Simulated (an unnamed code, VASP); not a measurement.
# Ir in VASP and in the unnamed code

```xyz
2
Lattice="2.6500 0.0000 0.0000 -1.3250 2.2950 0.0000 0.0000 0.0000 4.2967" Properties=species:S:1:pos:R:3 pbc="T T T"
Ir    1.3250    0.7650    3.2225
Ir    0.0000    1.5300    1.0742
```

Alike in both runs: task single point; functional LDA; k mesh 21 × 21 × 12; occupations gaussian, width 0.15 eV; no spin polarisation.

|  | VASP | unnamed code |
| --- | --- | --- |
| version | VASP 6.6.1 | unnamed code |
| potentials or method | VASP PAW LDA potentials, release 64 (Ir_sv_GW), cutoff 500 eV | scalar-relativistic, plane waves, PAW |
| valence electrons in the cell | 34 | 34 |

```tsv
	VASP	unnamed code	unnamed code less VASP
gap on the k mesh at the Fermi level (eV)	none	none	-
pressure (GPa)	27.4	29.1	+1.67
traceless stress, the component that is largest in VASP (GPa)	0.82	0.85	+0.024
```

LDA's correlation is that of Perdew and Zunger in VASP and of Perdew and Wang (1992) in the unnamed code. A gap of «none» marks a metal or a gap that the smearing closes.

Spin-orbit coupling is off throughout.

Cost of the runs:

|  | VASP | unnamed code |
| --- | --- | --- |
| wall time | not given | 8.7 s |
| run on | 1 core | 2 threads |
| processor | Intel Xeon Platinum 8375C (Ice Lake) | Arm Neoverse N1 |
| launch command | `mpirun -np 1 vasp_std > vasp.out` | `dft run input.yaml --threads 2 --pin off --max-ram 4096MiB --backend cpu --events-out ev --progress --plain --runs-dir out` |

Each time is that of a single run on a shared host, so it is rough. A time includes anything else that the run computed. The unnamed code was a development build.
